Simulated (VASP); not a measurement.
Here is a VASP 6.6.1 calculation.

INCAR

```
  ALGO = Normal
  EDIFF = 1E-6
  ENCUT = 500
  GGA = PS
  GGA_COMPAT = F
  ISIF = 2
  ISMEAR = 1
  LASPH = T
  LCHARG = F
  LREAL = F
  LWAVE = F
  NBANDS = 16
  NELM = 120
  PREC = Accurate
  SIGMA = 0.1
```

KPOINTS

```
k-points
0
Gamma
  9 9 7
```

File POSCAR:

```
CaBr
1.0
    3.8165409072      0.0000000000      0.0000000000
   -1.9082704536      3.3052218098      0.0000000000
    0.0000000000      0.0000000000      4.2296759734
Ca Br
1 1
Direct
    0.0000000000      0.0000000000      0.0000000000
    0.3333333333      0.6666666667      0.5000000000
```

Potentials or basis: VASP PAW PBE potentials, release 64 (Ca_sv, Br).

Command:

```console
$ cat potpaw_PBE.64/Ca_sv/POTCAR potpaw_PBE.64/Br/POTCAR > POTCAR
$ mpirun -np 1 vasp_std > vasp.out
```

(1) Estimate the pressure.

(2) Predict the band gap on the k mesh.

Answers

(1) 0.1 GPa.

(2) zero (an odd number of electrons rules out a gap without spin polarisation).

Caveat: the PAW data sets were made with another functional, which shifts forces and pressure a little; an odd number of electrons without spin polarisation forces a metal; a magnetic or distorted state may lie lower.

Time and hardware: the PBEsol single point behind this (2 atoms in its input) needed 30 s (wall time) on one MPI rank of Intel Xeon (Emerald Rapids). The host was shared, so the time is rough.
